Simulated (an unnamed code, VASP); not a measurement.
AlN in VASP and in the unnamed code

```
CELL_PARAMETERS angstrom
3.11100 0.00000 0.00000
-1.55550 2.69421 0.00000
0.00000 0.00000 4.97800
ATOMIC_POSITIONS crystal
Al 0.33333 0.66667 0.00000
Al 0.66667 0.33333 0.50000
N 0.29797 0.64898 0.39110
N 0.63130 0.31565 0.89110
```

Change from the starting cell: all N atoms moved +0.100 Å, as atom 3 towards its neighbour atom 2 (Al) at 1.885 Å.

Alike in both runs: task single point; functional r2SCAN; k mesh 12 × 12 × 6; occupations gaussian, width 0.05 eV; no spin polarisation.

|  | VASP | unnamed code |
| --- | --- | --- |
| version | VASP 6.6.1 | unnamed code |
| potentials or method | VASP PAW PBE potentials, release 64 (Al, N) | scalar-relativistic, plane waves, PAW |
| plane-wave cutoff (eV) | 520 | 500 |
| valence electrons in the cell | 16 | 16 |

```tsv
	VASP	unnamed code	unnamed code less VASP
gap on the k mesh at the Fermi level (eV)	4.68	4.64	-0.040
least direct gap on the mesh (eV)	4.68	4.64	-0.040
pressure (GPa)	0.4	0.8	+0.36
traceless stress, the component that is largest in VASP (GPa)	-4.52	-4.44	+0.084
rms of the force components (eV/Å)	1.046	1.033	-0.0131
```

VASP's potentials were made for PBE, not for r2SCAN. Atom by atom the forces differ by 0.013 eV/Å (rms over components). With one functional, cell and mesh, what is left measures potentials, basis and numerics.

Cost of the runs:

- unnamed code: 8.2 s of wall time on 1 thread of an AMD EPYC 9R45 (Zen 5), started by `dft run input.yaml --threads 1 --pin off --max-ram 2560MiB --backend cpu --events-out ev --progress --plain --runs-dir out`.

Each time is that of a single run on a host shared with other jobs, which can slow it. A time includes anything else that the run computed. The unnamed code was a development build.
